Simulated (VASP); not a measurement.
Here is a VASP 6.6.1 calculation.

INCAR

```
PREC = Accurate
ENCUT = 500
EDIFF = 1E-7
ISMEAR = 0
SIGMA = 0.1
LREAL = False
LASPH = True
NELM = 120
ALGO = Normal
ISIF = 3
LWAVE = False
LCHARG = False
GGA = PS
IBRION = 2
NSW = 100
EDIFFG = -0.002
GGA_COMPAT = False
NELMIN = 4
```

Contents of KPOINTS:

```
regular mesh
0
Gamma
  20 20 20
```

The input POSCAR:

```
Ru
1.0
   -1.5036945962      1.5036945962      1.5036945962
    1.5036945962     -1.5036945962      1.5036945962
    1.5036945962      1.5036945962     -1.5036945962
Ru
1
Direct
    0.0000000000      0.0000000000      0.0000000000
```

Potentials or basis: VASP PAW PBE potentials, release 64 (Ru_pv).

Command:

```bash
$ cat potpaw_PBE.64/Ru_pv/POTCAR > POTCAR
$ mpirun -np 1 vasp_std > vasp.out
```

**Question.** Estimate the relaxed cell.

**Answer.** a = 2.614 Å, b = 2.614 Å, c = 2.614 Å, α = 109.47°, β = 109.47°, γ = 109.47°.

**Question.** What does it give for the space group after relaxing (to 0.1 Å)?

**Answer.** Im-3m (No. 229).

**Question.** Predict the band gap on the k mesh.

**Answer.** Zero (bands 7 and 8 overlap by 3.70 eV).

The path:
| step | energy change (eV) | largest force (eV/Å) | pressure (GPa) | volume (Å³) |
| --- | --- | --- | --- | --- |
| 1 | 0.0000 | 0.0000 | 3.49 | 13.60 |
| 2 | 0.0116 | 0.0000 | -9.26 | 14.19 |
| 3 | -0.0016 | 0.0000 | -0.04 | 13.75 |
| 4 | -0.0016 | 0.0000 | 0.03 | 13.75 |
| 5 | -0.0016 | 0.0000 | 0.03 | 13.75 |
| 6 | -0.0016 | 0.0000 | 0.02 | 13.75 |
| 7 | -0.0016 | 0.0000 | 0.02 | 13.75 |
| 8 | -0.0016 | 0.0000 | 0.02 | 13.75 |
| 9 | -0.0016 | 0.0000 | 0.02 | 13.75 |
| 10 | -0.0016 | 0.0000 | 0.02 | 13.75 |
| 11 | -0.0016 | 0.0000 | 0.02 | 13.75 |

Caveat: the PAW data sets were made with another functional, which shifts forces and pressure a little.

Timing: the PBEsol cell relaxation behind this took 3.2 min (wall time) on one MPI rank of Intel Xeon (Emerald Rapids). The host was shared with other jobs, which can slow a run.
